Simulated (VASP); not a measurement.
# K2Bi6F19 (a cell with a defect) in VASP: a series of runs, part 2 of 2

VASP 6.6.1. Earlier steps stand in the parts before.

### Step 4. Single point, PBE

INCAR reads:

```
SYSTEM = K2Bi6F19
ALGO = Normal ; EDIFF = 1E-6
ENCUT = 520 ; GGA = PE
GGA_COMPAT = .False. ; ISIF = 2
ISMEAR = -1 ; LASPH = .True.
LCHARG = .True. ; LELF = .True.
LREAL = .False. ; LVHAR = .True.
LWAVE = .False. ; NBANDS = 140
NELECT = 240.0 ; NELM = 120
PREC = Accurate ; SIGMA = 0.05
```

KPOINTS reads:

```
k-points
0
Gamma
  1 1 1
  0 0 0
```

POSCAR reads:

```
K2Bi6F19
1.0
    0.0000000000      6.0877420000      6.0877420000
    6.0877420000      0.0000000000      6.0877420000
    6.0877420000      6.0877420000      0.0000000000
K Bi F
2 6 19
Direct
    0.2524581364      0.2195559536      0.2523595777
    0.7688564988      0.7625980207      0.7615138749
    0.7546311917      0.2464953344      0.2745352875
    0.2681946771      0.7064852617      0.7945803222
    0.2032034209      0.7659736566      0.2790936278
    0.7843466428      0.1891670179      0.8217496734
    0.2724655546      0.2074825116      0.7466315097
    0.7658668846      0.6832582590      0.2454768944
    0.1258019804      0.4509143127      0.5399292546
    0.4707410399      0.8631032655      0.1429840489
    0.5206281738      0.1828839001      0.8231212821
    0.5263692187      0.6771804718      0.5321841826
    0.1942920709      0.4961281211      0.7848065835
    0.5494812362      0.0800460992      0.5269934238
    0.8570419049      0.5279050919      0.0766704634
    0.4809747194      0.4802683819      0.9112163426
    0.4926375001      0.4876274323      0.3304919952
    0.0739683121      0.8849258066      0.5106655308
    0.7913360980      0.3680592903      0.4461834946
    0.1099504545      0.0935075764      0.1562401955
    0.8909050351      0.8844822924      0.9218196172
    0.1358385424      0.0648269917      0.6792584180
    0.1227302340      0.6084604111      0.1104925274
    0.8773039331      0.8716532337      0.3501626712
    0.8504384713      0.3326274339      0.9412767492
    0.6364182319      0.1416042270      0.1355592928
    0.3346971669      0.8541508494      0.9248010182
```

The run is started by

```
$ cat potpaw_PBE.64/K_sv/POTCAR potpaw_PBE.64/Bi_d/POTCAR potpaw_PBE.64/F/POTCAR > POTCAR
$ mpirun -np 1 vasp_gam > vasp.out
```

It took 2 min on 1 thread of Intel Xeon (Emerald Rapids), shared host; peak memory 0.57 GiB.

Results (log left out):

```
Free energy   : -127.8063 eV
Largest force : 2.099 eV/Å
```

Forces in eV/Å, atoms in the order of the input:
```
K   -0.058  0.313  0.171
K   -0.267 -0.195 -0.233
Bi  -1.108 -0.252 -0.512
Bi  -0.449 -0.385  0.111
Bi   0.343  0.146  0.365
Bi   1.739 -1.161  0.188
Bi   0.409  0.061  0.453
Bi   2.047 -0.164  0.130
F   -0.295  0.053 -0.076
F    0.017  1.153  0.019
F   -0.484  0.101  0.072
F   -0.002 -0.053  0.344
F   -0.236  0.152 -0.201
F    0.934 -0.200 -0.236
F   -0.840 -0.206 -0.451
F   -0.420  0.506  0.189
F   -0.252  0.044 -0.095
F   -0.271  0.348  0.015
F   -0.274  0.408  0.397
F   -0.271 -0.639  0.149
F   -0.068 -0.105 -0.713
F    0.638 -0.232  0.626
F    0.744  0.354 -0.814
F   -0.520  0.026 -0.022
F   -0.623  0.087  0.393
F   -0.518  0.010 -0.314
F    0.086 -0.171  0.046
```

Levels at points of the mesh, in eV from the Fermi level:
```
           k point  band 117  band 118  band 119  band 120  band 121  band 122  band 123  band 124
(0.00, 0.00, 0.00)     -1.97     -1.88     -1.41     -1.20      2.82      2.99      3.24      3.39
```

Caveat: the k points lie up to 0.89 Å⁻¹ apart, too coarse for converged energies, forces and pressures; the cell carries a net charge on a neutralising background, which shifts energy and pressure; the cell is charged against a uniform background, so pressure and absolute levels hang on convention; spin-orbit coupling is left out, which moves the levels of the heavy elements.

### Step 5. Single point, PBE

INCAR reads:

```
SYSTEM = K2Bi6F19
  ALGO = Normal
  EDIFF = 1E-6
  ENCUT = 520
  GGA = PE
  GGA_COMPAT = .FALSE.
  ISIF = 2
  ISMEAR = -1
  LASPH = .TRUE.
  LCHARG = .FALSE.
  LREAL = .FALSE.
  LWAVE = .FALSE.
  NBANDS = 140
  NELECT = 240.0
  NELM = 120
  PREC = Accurate
  SIGMA = 0.05
```

KPOINTS reads:

```
k-points
0
G
  1 1 1
  0 0 0
```

POSCAR reads:

```
K2Bi6F19
1.0
    0.0000000000      6.0877420000      6.0877420000
    6.0877420000      0.0000000000      6.0877420000
    6.0877420000      6.0877420000      0.0000000000
K Bi F
2 6 19
Direct
    0.2565811757      0.2141023716      0.2872822140
    0.7455309374      0.7161111624      0.7776939299
    0.7543683684      0.2552834861      0.2634310061
    0.2469059957      0.7185751302      0.7975042306
    0.2151454513      0.7416296551      0.2919883924
    0.7581710920      0.2418384353      0.8040830245
    0.2629464258      0.2166074055      0.7792790825
    0.7508695342      0.7193307469      0.2499284628
    0.1227959398      0.5018691659      0.5580476308
    0.4612054847      0.8843508808      0.2436207053
    0.5569142056      0.1206440746      0.8119020156
    0.4908059507      0.8036641500      0.5629180737
    0.2443763221      0.4023330818      0.8724088504
    0.4287468161      0.2453454828      0.4619775280
    0.9145426991      0.4869621610      0.1312144963
    0.4612219112      0.4486885285      0.9251049075
    0.5781043283      0.5494237436      0.1690692542
    0.1402408315      0.7737269418      0.5552879869
    0.8071465578      0.3394690511      0.4783218474
    0.0924316438      0.0915610418      0.1876393579
    0.8645159404      0.8809752450      0.9406689705
    0.0790112327      0.0868302238      0.7228952870
    0.0937786128      0.6331904342      0.1837955682
    0.8901001389      0.8697313388      0.3644372577
    0.8763594121      0.3529798076      0.9039722774
    0.6660844037      0.1442488857      0.1272310817
    0.2995034941      0.8361720980      0.9553460051
```

Potentials or basis: VASP PAW PBE potentials, release 64 (K_sv, Bi_d, F).

The run is started by

```
$ cat potpaw_PBE.64/K_sv/POTCAR potpaw_PBE.64/Bi_d/POTCAR potpaw_PBE.64/F/POTCAR > POTCAR
$ mpirun -np 1 vasp_gam > vasp.out
```

OUTCAR:

```text
SYSTEM = K2Bi6F19
   EDIFF = 1E-6
   ENCUT = 520
   GGA = PE
   ISIF = 2
   ISMEAR = -1
   LASPH = .TRUE.
   LREAL = .FALSE.
   NELECT = 240.0
   NELM = 120
   PREC = Accurate

 ion  position               nearest neighbor table
   1  0.257  0.214  0.287-  10 2.59  20 2.73  14 2.75
   2  0.746  0.716  0.778-  25 2.56  17 2.80
   3  0.754  0.255  0.263-  17 2.17  26 2.37  20 2.41  15 2.47  14 2.47  25 2.53  19 2.58  24 2.72
                             8 3.92
   4  0.247  0.719  0.798-  12 2.20  16 2.28  27 2.35  18 2.43  13 2.47  22 2.62  21 2.72  23 2.73
[... 385 lines left out ...]
  Total       -5.1109507    -11.8062452     -7.6263006      1.2859871     -0.5926929      1.4559498
  in kB      -18.1473644    -41.9202313    -27.0785741      4.5661324     -2.1044644      5.1696157
  external PRESSURE =     -29.0487233 kB  Pullay stress =       0.0000000 kB

 VOLUME and BASIS-vectors are now :
 -----------------------------------------------------------------------------
  energy-cutoff  :      520.00
  volume of cell :      451.23
      direct lattice vectors                 reciprocal lattice vectors
     0.000000000  6.087742000  6.087742000    -0.082132259  0.082132259  0.082132259
     6.087742000  0.000000000  6.087742000     0.082132259 -0.082132259  0.082132259
     6.087742000  6.087742000  0.000000000     0.082132259  0.082132259 -0.082132259

 POSITION                                       TOTAL-FORCE (eV/Angst)
 -----------------------------------------------------------------------------------
      3.05230      3.31090      2.86540         0.188633     -0.114588      0.109766
      9.09390      9.27300      8.89810         0.216139     -0.169169      0.394347
      3.15780      6.19610      6.14650        -0.704102      0.251416      0.133907
      9.22950      6.35810      5.87760         0.653509      0.300477     -0.046234
      6.29240      3.08730      5.82460        -0.058808     -0.832131     -0.438215
      6.36730      9.51060      6.08780        -0.545524      0.153655     -1.059286
[... 19 lines left out ...]
      1.65270      4.82950      4.93310         0.013321      0.339250     -0.417159
     10.90630      7.63920      6.91370        -0.448159     -0.519097      1.078166
 -----------------------------------------------------------------------------------
    total drift:                               -0.000540      0.000055     -0.000178

  FREE ENERGIE OF THE ION-ELECTRON SYSTEM (eV)
  ---------------------------------------------------
  free  energy   TOTEN  =      -127.3293401406 eV

  energy  without entropy=     -127.3293401405  energy(sigma->0) =     -127.32934014
```

stdout:

```text
POSCAR found type information on POSCAR K BiF
 POSCAR found :  3 types and      27 ions
 scaLAPACK will be used
 -----------------------------------------------------------------------------
|                                                                             |
|                                                                             |
|     You have a (more or less) 'large supercell' and for larger cells it     |
|     might be more efficient to use real-space projection operators.         |
|     Therefore, try LREAL= Auto in the INCAR file.                           |
|     Mind: For very accurate calculation, you might also keep the            |
|     reciprocal projection scheme (i.e. LREAL=.FALSE.).                      |
|                                                                             |
 -----------------------------------------------------------------------------

 LDA part: xc-table for (Slater+PW92), standard interpolation
 POSCAR, INCAR and KPOINTS ok, starting setup
 FFT: planning ... GRIDC
 FFT: planning ... GRID_SOFT
 FFT: planning ... GRID
 WAVECAR not read
 entering main loop
 the old and the new charge density differ
 old charge density:   241.00000 new  240.00000
    0.248E+01
```

Wall time 3 min (1 thread of Intel Xeon 8481C, shared host); peak memory 0.57 GiB.

Results:

```
Free energy   : -127.3293 eV
Largest force : 1.860 eV/Å
```

Forces in eV/Å, atoms in the order of the input:
```
K    0.189 -0.115  0.110
K    0.216 -0.169  0.394
Bi  -0.704  0.251  0.134
Bi   0.654  0.300 -0.046
Bi  -0.059 -0.832 -0.438
Bi  -0.546  0.154 -1.059
Bi  -1.332 -0.827 -0.676
Bi   0.243  0.677  0.699
F   -0.262  0.355 -0.840
F   -0.659 -0.348 -0.108
F   -0.455 -0.362 -0.168
F    0.125  0.596 -0.512
F    1.144 -0.505  0.713
F   -0.075  0.921  0.373
F   -0.255 -0.511 -0.090
F    0.354 -0.002  1.016
F    0.336 -0.245 -0.075
F    1.644  0.732  0.471
F    0.415 -0.209 -0.135
F   -0.389 -0.181  0.158
F    0.119 -0.005 -0.433
F   -0.421  0.115  0.405
F   -0.415 -0.214 -0.429
F    0.269  0.004 -0.238
F    0.299  0.600  0.115
F    0.013  0.339 -0.417
F   -0.448 -0.519  1.078
```

Levels at points of the mesh, in eV from the Fermi level:
| k point | band 117 | band 118 | band 119 | band 120 | band 121 | band 122 | band 123 | band 124 |
| --- | --- | --- | --- | --- | --- | --- | --- | --- |
| (0.00, 0.00, 0.00) | -1.94 | -1.80 | -1.58 | -1.31 | 2.66 | 2.93 | 3.18 | 3.30 |

Caveat: the k points lie up to 0.89 Å⁻¹ apart, too coarse for converged energies, forces and pressures; the cell carries a net charge on a neutralising background, which shifts energy and pressure; the cell is charged against a uniform background, so pressure and absolute levels hang on convention; spin-orbit coupling is left out, which moves the levels of the heavy elements.

### Step 6. Single point, PBE

INCAR reads:

```
SYSTEM = K2Bi6F19
PREC     = Accurate       ! precision mode
ENCUT    = 520            ! plane-wave cutoff, eV
EDIFF    = 1E-6           ! SCF threshold, eV
ISMEAR   = -1             ! smearing method
SIGMA    = 0.05           ! smearing width, eV
LREAL    = .FALSE.        ! projectors in reciprocal space
LASPH    = .TRUE.         ! aspherical terms in the spheres
NELM     = 120            ! most SCF steps
ALGO     = Normal         ! electronic algorithm
ISIF     = 2              ! what is computed and relaxed
LWAVE    = .FALSE.        ! write WAVECAR
LCHARG   = .TRUE.         ! write CHGCAR
GGA      = PE             ! functional
LELF     = .TRUE.         ! ELF
LVHAR    = .TRUE.       
NELECT   = 240.0        
NBANDS   = 140            ! bands
GGA_COMPAT= .FALSE.
```

KPOINTS reads:

```
Automatic mesh
0
G
  1 1 1
  0 0 0
```

POSCAR reads:

```
K2Bi6F19
1.0
    0.0000000000      6.0877420000      6.0877420000
    6.0877420000      0.0000000000      6.0877420000
    6.0877420000      6.0877420000      0.0000000000
K Bi F
2 6 19
Direct
    0.2821900140      0.2249274033      0.2346190098
    0.7603065307      0.7076926059      0.7339913551
    0.7683144259      0.2295760891      0.2648436810
    0.2648026148      0.7384429235      0.7763716005
    0.2198269900      0.7684704772      0.2754469555
    0.7800839786      0.2053881390      0.7652344662
    0.2488525302      0.2570493296      0.7287841699
    0.7641174675      0.7518797610      0.2131907035
    0.0816312518      0.5151910183      0.5230757151
    0.5201435935      0.8418392238      0.1166113807
    0.5275026438      0.1332020969      0.8234415979
    0.5209895557      0.7905476283      0.5305004713
    0.2268985775      0.4786339500      0.7950731158
    0.5121110586      0.1410867938      0.5051790960
    0.8166985395      0.5294163255      0.1152561984
    0.5391325716      0.4605320002      0.8655918730
    0.4650492744      0.4696486809      0.2675540455
    0.1466060815      0.8163617972      0.5393789684
    0.7777514224      0.3160038648      0.4620842999
    0.1014251261      0.0882018325      0.1954829886
    0.9052781803      0.8957836912      0.8667417246
    0.1457847589      0.0896227205      0.6174538934
    0.0936143483      0.6397281619      0.1471974338
    0.9060995029      0.8729180704      0.3796974313
    0.9430261664      0.2985014805      0.8560152516
    0.6634397450      0.0839145286      0.1240114972
    0.3008422499      0.9092780213      0.8964818154
```

Potentials or basis: VASP PAW PBE potentials, release 64 (K_sv, Bi_d, F).

The run is started by

```
$ cat potpaw_PBE.64/K_sv/POTCAR potpaw_PBE.64/Bi_d/POTCAR potpaw_PBE.64/F/POTCAR > POTCAR
$ mpirun -np 1 vasp_gam > vasp.out
```

Wall time 2 min (1 thread of Intel Xeon (Emerald Rapids), shared host); peak memory 0.56 GiB.

The run converged. Its results:

* Free energy: -127.8399 eV
* Largest force: 1.663 eV/Å

Forces in eV/Å, atoms in the order of the input:
```
K    0.190  0.126  0.299
K    0.508  0.128 -0.217
Bi   0.423 -1.223 -0.546
Bi   0.004 -0.345  0.774
Bi  -1.025  0.470 -0.341
Bi   0.968 -0.556 -0.174
Bi  -1.555  0.025 -0.069
Bi   0.288 -0.805 -0.420
F   -0.309  0.534  0.428
F    0.579  0.930 -0.104
F    0.098  0.257  0.933
F   -0.598  0.002 -0.038
F    0.787  0.314  0.217
F   -0.741  0.403  0.391
F   -0.515  0.156  0.228
F    0.053 -0.259  0.116
F   -0.226  0.310  0.280
F   -0.183  0.218  0.314
F   -0.014  0.103  0.020
F    0.244 -0.473  0.964
F   -0.075  0.834 -1.249
F    0.164 -0.031 -0.162
F   -0.224 -0.401  0.180
F    0.484 -1.156 -0.449
F    1.067 -0.043 -1.275
F   -0.468  0.179  0.244
F    0.075  0.302 -0.344
```

Levels at points of the mesh, in eV from the Fermi level:
| k point | band 116 | band 117 | band 118 | band 119 | band 120 | band 121 | band 122 | band 123 | band 124 | band 125 |
| --- | --- | --- | --- | --- | --- | --- | --- | --- | --- | --- |
| (0.00, 0.00, 0.00) | -2.03 | -1.88 | -1.79 | -1.41 | -1.29 | 2.39 | 2.93 | 3.14 | 3.18 | 3.42 |

Caveat: the k points lie up to 0.89 Å⁻¹ apart, too coarse for converged energies, forces and pressures; the cell carries a net charge on a neutralising background, which shifts energy and pressure; the cell is charged against a uniform background, so pressure and absolute levels hang on convention; spin-orbit coupling is left out, which moves the levels of the heavy elements.
